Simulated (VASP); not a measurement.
A run of VASP 6.6.1 is set up as follows.

The input INCAR:

```
PREC = Accurate ; ENCUT = 520
EDIFF = 1E-6 ; ISMEAR = 0
SIGMA = 0.1 ; LREAL = Auto
LASPH = T ; NELM = 60
ALGO = Normal ; ISIF = 2
LWAVE = F ; LCHARG = F
GGA = PE ; NBANDS = 27
```

File KPOINTS:

```
regular mesh
0
Gamma
  4 4 4
```

File POSCAR:

```
BeH2
1.0
    3.9245313900      0.0000000000      0.0000000000
    0.0000000000      6.1177384900      0.0000000000
    0.0000000000      0.0000000000      5.6984426700
Be H
6 12
Direct
    0.7500000000      0.3046198400      0.1196049900
    0.2500000000      0.6953801600      0.8803950100
    0.2500000000      0.3046198400      0.8803950100
    0.7500000000      0.6953801600      0.1196049900
    0.2500000000      0.0000000000      0.6189374900
    0.7500000000      0.0000000000      0.3810625100
    0.0000000000      0.3231903500      0.0000000000
    0.5000000000      0.3231903500      0.0000000000
    0.7500000000      0.5000000000      0.1414051300
    0.7500000000      0.1160817000      0.2978702100
    0.2500000000      0.5000000000      0.8585948700
    0.5000000000      0.6768096500      0.0000000000
    0.0000000000      0.6768096500      0.0000000000
    0.2500000000      0.8839183000      0.7021297900
    0.2500000000      0.1160817000      0.7021297900
    0.7500000000      0.8839183000      0.2978702100
    0.5000000000      0.0000000000      0.5000000000
    0.0000000000      0.0000000000      0.5000000000
```

Potentials or basis: VASP PAW PBE potentials, release 64 (Be, H).

Launch:

```bash
$ cat potpaw_PBE.64/Be/POTCAR potpaw_PBE.64/H/POTCAR > POTCAR
$ mpirun -np 1 vasp_std > vasp.out
```

Predict the band gap on the k mesh.

4.50 eV (least direct gap 4.81 eV).

What does it give for the largest force?

22.364 eV/Å.

Estimate the pressure.

48.4 GPa.

Forces in eV/Å, atoms in the order of the input:
```
Be    0.000  -3.982   3.153
Be    0.000   3.982  -3.153
Be    0.000  -3.982  -3.153
Be    0.000   3.982   3.153
Be    0.000   0.000 -19.471
Be    0.000   0.000  19.471
H     0.000  -0.759   0.000
H     0.000  -0.759   0.000
H     0.000   0.000   2.715
H     0.000  18.669 -12.313
H     0.000   0.000  -2.715
H     0.000   0.759   0.000
H     0.000   0.759   0.000
H     0.000 -18.669  12.313
H     0.000  18.669  12.313
H     0.000 -18.669 -12.313
H     0.000   0.000   0.000
H     0.000   0.000   0.000
```

Caveat: atoms lie so close that the PAW spheres overlap strongly, which falsifies energies and pressures; the cell stands under pressure; forces of over 1 eV/Å act on the atoms, so gaps and moduli don't describe the material at rest. A k mesh can miss the band edges.

The PBE single point behind this (18 atoms in its input) took 3.6 min of wall time on one MPI rank of virtual AMD Turin. The host was shared, so the time is rough.
